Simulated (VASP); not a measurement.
Set up this calculation in VASP 6.6.1, as the native input.

* Task: single point
* Functional: PBE
* Potentials or basis: VASP PAW PBE potentials, release 64 (Sn_d, Se)
* Cutoff: 500 eV
* k mesh: 6 × 6 × 2
* Occupations: fermi-dirac, width 0.01 eV
* Spin: no spin polarisation
* Dipole correction: no
* Further INCAR settings: ALGO = Normal; EDIFF = 1e-06; NBANDS = 20

The structure of SnSe2 lies in POSCAR:

```
SnSe2
1.0
    3.8110000000      0.0000000000      0.0000000000
   -1.9055000000      3.3004228138      0.0000000000
    0.0000000000      0.0000000000      6.1360000000
Sn Se
1 2
Direct
    0.0000000000      0.0000000000      0.0000000000
    0.3333330000      0.6666670000      0.2490000000
    0.6666670000      0.3333330000      0.7510000000
```

These files were run (other wordings do the same):

INCAR

```
SYSTEM = SnSe2
  PREC = Accurate
  ENCUT = 500
  EDIFF = 1E-6
  ISMEAR = -1
  SIGMA = 0.01
  LREAL = .False.
  LASPH = .True.
  NELM = 120
  ALGO = Normal
  ISIF = 2
  LWAVE = .False.
  LCHARG = .False.
  GGA = PE
  NBANDS = 20
  GGA_COMPAT = .False.
```

KPOINTS

```
regular mesh
0
Gamma
  6 6 2
  0 0 0
```

Potentials or basis: VASP PAW PBE potentials, release 64 (Sn_d, Se).

Run with:

```bash
$ cat potpaw_PBE.64/Sn_d/POTCAR potpaw_PBE.64/Se/POTCAR > POTCAR
$ mpirun -np 1 vasp_std > vasp.out
```

Results of the run:

```
Pressure               : 5.6 GPa
Largest force          : 0.802 eV/Å
Band gap on the k mesh : 0.87 eV (least direct gap 1.09 eV)
```

Caveat: the k points lie up to 0.51 Å⁻¹ apart; spin-orbit coupling is left out, which moves the levels of the heavy elements; this functional lacks dispersion, which binds layers or chains, so the pressure and a relaxed spacing across them are unreliable.

Run time: 20 s on 1 thread of Intel Xeon 8481C, on a shared host, peak memory 0.19 GiB.
